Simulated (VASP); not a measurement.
# SnS2 (P-3m1) in VASP: single point with HSE06

Aim: the single point of SnS2 with HSE06.

Everything below comes from runs of VASP 6.6.1. Logs are shortened: lines on timing, memory, paths and dates and some standing lists are left out, and cuts for length are marked.

## 1. The cell of the first run

Symmetry: P-3m1, No. 164, trigonal system. Conventional cell: a = 3.661 Å, b = 3.661 Å, c = 5.962 Å, α = 90.00°, β = 90.00°, γ = 120.00°. Within 3.4 Å of Sn (site symmetry -3m) lie 6 S at 2.57 Å. S (site symmetry 3m) has 3 Sn at 2.57 Å within 3.4 Å.

## 2. Single point, HSE06

Contents of POSCAR:

```
SnS2
1.0
    3.6607548086      0.0000000000      0.0000000000
   -1.8303774043      3.1703066613      0.0000000000
    0.0000000000      0.0000000000      5.9617808839
Sn S
1 2
Direct
    0.0000000000      0.0000000000      0.0000000000
    0.3333333333      0.6666666667      0.2455905344
    0.6666666667      0.3333333333      0.7544094656
```

Contents of INCAR.step1:

```
PREC = Accurate
ENCUT = 400
EDIFF = 1E-5
ISMEAR = 0
SIGMA = 0.01
LREAL = False
LASPH = True
NELM = 120
ALGO = Normal
ISIF = 2
LWAVE = True
LCHARG = False
NBANDS = 20
GGA = PE
GGA_COMPAT = False
KPAR = 4
```

Contents of INCAR.step2:

```
PREC = Accurate
ENCUT = 400
EDIFF = 1E-6
ISMEAR = 0
SIGMA = 0.01
LREAL = False
LASPH = True
NELM = 120
ALGO = Normal
ISIF = 2
LWAVE = False
LCHARG = False
GGA = PE
LHFCALC = True
HFSCREEN = 0.2079
PRECFOCK = Normal
NBANDS = 20
ISTART = 1
GGA_COMPAT = False
KPAR = 4
```

Contents of KPOINTS:

```
Automatic mesh
0
Gamma
  6 6 4
```

Potentials or basis: VASP PAW PBE potentials, release 64 (Sn_d, S).

Run with:

```sh
cat potpaw_PBE.64/Sn_d/POTCAR potpaw_PBE.64/S/POTCAR > POTCAR
cp INCAR.step1 INCAR
mpirun -np 4 vasp_std > vasp.out
cp INCAR.step2 INCAR
mpirun -np 4 vasp_std > vasp.out
```

OUTCAR:

```text
PREC = Accurate
   ENCUT = 400
   EDIFF = 1E-6
   ISMEAR = 0
   LREAL = False
   LASPH = True
   NELM = 120
   ISIF = 2
   GGA = PE
   LHFCALC = True
   HFSCREEN = 0.2079
   PRECFOCK = Normal
   ISTART = 1

 ion  position               nearest neighbor table
   1  0.000  0.000  0.000-   2 2.57   3 2.57   3 2.57   2 2.57   3 2.57   2 2.57
   2  0.333  0.667  0.246-   1 2.57   1 2.57   1 2.57
   3  0.667  0.333  0.754-   1 2.57   1 2.57   1 2.57

  LATTYP: Found a hexagonal cell.
 ALAT       =     3.6607548086
 C/A-ratio  =     1.6285660187

  Lattice vectors:

 A1 = (   3.6607548086,   0.0000000000,   0.0000000000)
 A2 = (  -1.8303774043,   3.1703066613,   0.0000000000)
 A3 = (   0.0000000000,   0.0000000000,   5.9617808839)

Analysis of symmetry for initial positions (statically):
=====================================================================
 Subroutine PRICEL returns:
 Original cell was already a primitive cell.

 Routine SETGRP: Setting up the symmetry group for a
 hexagonal supercell.

 Subroutine GETGRP returns: Found 12 space group operations
 (whereof 12 operations were pure point group operations)
 out of a pool of 24 trial point group operations.

The static configuration has the point symmetry D_3d.

Analysis of symmetry for dynamics (positions and initial velocities):
=====================================================================
 Subroutine PRICEL returns:
 Original cell was already a primitive cell.

 Routine SETGRP: Setting up the symmetry group for a
 hexagonal supercell.

 Subroutine GETGRP returns: Found 12 space group operations
 (whereof 12 operations were pure point group operations)
 out of a pool of 24 trial point group operations.

The dynamic configuration has the point symmetry D_3d.

 Subroutine INISYM returns: Found 12 space group operations
 (whereof 12 operations are pure point group operations),
 and found     1 'primitive' translations

----------------------------------------------------------------------------------------

                                     Primitive cell

  volume of cell :      69.1907

  direct lattice vectors                    reciprocal lattice vectors
[... 88 lines left out ...]
   EDIFF  = 0.1E-05   stopping-criterion for ELM
   LREAL  =      F    real-space projection
   EDIFFG = 0.1E-04   stopping-criterion for IOM
   NSW    =      0    number of steps for IOM
   IBRION =     -1    ionic relax: 0-MD 1-quasi-New 2-CG
   NFREE  =      0    steps in history (QN), initial steepest desc. (CG)
   ISIF   =      2    stress and relaxation
   ISYM   =      3    0-nonsym 1-usesym 2-fastsym
   POTIM  = 0.5000    time-step for ionic-motion
   TEBEG  =    0.0;   TEEND  =   0.0 temperature during run
   PSTRESS=    0.0 pullay stress
   NELECT =      26.0000    total number of electrons
   NUPDOWN=      -1.0000    fix difference up-down
   EMIN   =  10.00;   EMAX   =-10.00  energy-range for DOS
   EFERMI =   0.00;   METHOD = LEGACY
   ISMEAR =     0;   SIGMA  =   0.01  broadening in eV -4-tet -1-fermi 0-gaus
   EFERMI_NEDOS =   21; number of points for ismear=-14 and -15
   IALGO  =     38    algorithm
   IMIX   =      1    mixing-type and parameters
     AMIX     =   0.40;   BMIX     =  1.00
     AMIX_MAG =   1.60;   BMIX_MAG =  1.00
  volume/ion in A,a.u.               =      23.06       155.64
  Fermi-wavevector in a.u.,A,eV,Ry     =   1.181363  2.232452 18.988538  1.395618
  Thomas-Fermi vector in A             =   2.317638
   LORBIT       =      0    0 simple, 1 ext, 2 COOP (PROOUT), +10 PAW based schemes
   GGA     = PE    functional components
   LHFCALC =     T    Hartree Fock is set to
   PRECFOCK=normal    Normal, Fast or Accurate (Low or Medium for compatibility)
   ENCUT4O =  -1.0   cutoff for four orbital integrals eV
   NKREDX  =     1    reduce k-point grid by
   NKREDY  =     1    reduce k-point grid by
   NKREDZ  =     1    reduce k-point grid by
   AEXX    =    0.2500 exact exchange contribution
   HFSCREEN=    0.2079 screening length (either q_TF or 0.3 A-1)
   HFSCREENC=   0.2079 screening length for correlation (either q_TF or 0.3 A-1)
   ENCUTFOCK=  -1.0 apply spherical cutoff to Coloumb kernel
   IVDW    =     0    specifies the selected vdW correction
   LEPSILON=     F    determine dielectric tensor
   LRPA    =     F    only Hartree local field effects (RPA)
 non-spin polarized calculation
 Gauss-broadening in eV      SIGMA  =   0.01
  energy-cutoff  :      400.00
  volume of cell :       69.19
 maximum number of plane-waves:      1272
  NGX = 18; NGY = 18; NGZ = 30

 number of electron      26.0000001 magnetization

 Free energy of the ion-electron system (eV)
  ---------------------------------------------------
  ext. energy  EPLUGINS =         0.00000000
  ---------------------------------------------------
  free energy    TOTEN  =       -16.19005628 eV

  energy without entropy =      -16.19005628  energy(sigma->0) =      -16.19005628

 E-fermi :   3.8967     XC(G=0):  -7.8964

 val. band max:        3.7671277775   @ k =   0.0000   0.0000   0.0000
 cond. band min:       6.1632418258   @ k =   0.5000  -0.0000   0.2500
 fundamental gap:      2.3961140483
 Fermi energy:         3.8967023997

 k-point     1 :       0.0000    0.0000    0.0000
  band No.  band energies     occupation
      1     -19.0278      2.00000
      2     -19.0278      2.00000
      3     -18.9665      2.00000
      4     -18.9406      2.00000
      5     -18.9406      2.00000
      6     -11.2526      2.00000
[... 541 lines left out ...]
     19      14.5623      0.00000
     20      14.6375      0.00000

------------------------ aborting loop because EDIFF is reached ----------------------------------------

  FORCE on cell =-STRESS in cart. coord.  units (eV):
  Direction    XX          YY          ZZ          XY          YZ          ZX
  --------------------------------------------------------------------------------------
  -------------------------------------------------------------------------------------
  Total       -0.1257165     -0.1257165     -0.0976494      0.0000000      0.0000000     -0.0000000
  in kB       -2.9110849     -2.9110849     -2.2611646      0.0000000      0.0000000     -0.0000000
  external PRESSURE =      -2.6944448 kB  Pullay stress =       0.0000000 kB

 VOLUME and BASIS-vectors are now :
 -----------------------------------------------------------------------------
  energy-cutoff  :      400.00
  volume of cell :       69.19
      direct lattice vectors                 reciprocal lattice vectors
     3.660754809  0.000000000  0.000000000     0.273167708  0.157713450  0.000000000
    -1.830377404  3.170306661  0.000000000     0.000000000  0.315426899  0.000000000
     0.000000000  0.000000000  5.961780884     0.000000000  0.000000000  0.167735115

 POSITION                                       TOTAL-FORCE (eV/Angst)
 -----------------------------------------------------------------------------------
      0.00000      0.00000      0.00000        -0.000000      0.000000     -0.000000
     -0.00000      2.11354      1.46416         0.000000      0.000000     -0.272444
      1.83038      1.05677      4.49762        -0.000000     -0.000000      0.272444
 -----------------------------------------------------------------------------------
    total drift:                               -0.000001      0.000001     -0.000004

  FREE ENERGIE OF THE ION-ELECTRON SYSTEM (eV)
  ---------------------------------------------------
  free  energy   TOTEN  =       -16.1900562836 eV

  energy  without entropy=      -16.1900562836  energy(sigma->0) =      -16.19005628
```

Run time: 23 min. Hardware: 4 MPI ranks of Oxide Virtual Turin-like, shared host; peak memory 0.25 GiB.

Results:

```
Free energy            : -16.1901 eV
Pressure               : -0.3 GPa
Largest force          : 0.272 eV/Å
Band gap on the k mesh : 2.40 eV (least direct gap 2.76 eV)
```

Forces in eV/Å, atoms in the order of the input:
```
Sn   0.000  0.000  0.000
S    0.000  0.000 -0.272
S    0.000  0.000  0.272
```

Caveat: the PAW data sets were made with another functional, which shifts forces and pressure a little; spin-orbit coupling is left out, which moves the levels of the heavy elements; this functional lacks dispersion, which binds layers or chains, so the pressure and a relaxed spacing across them are unreliable.
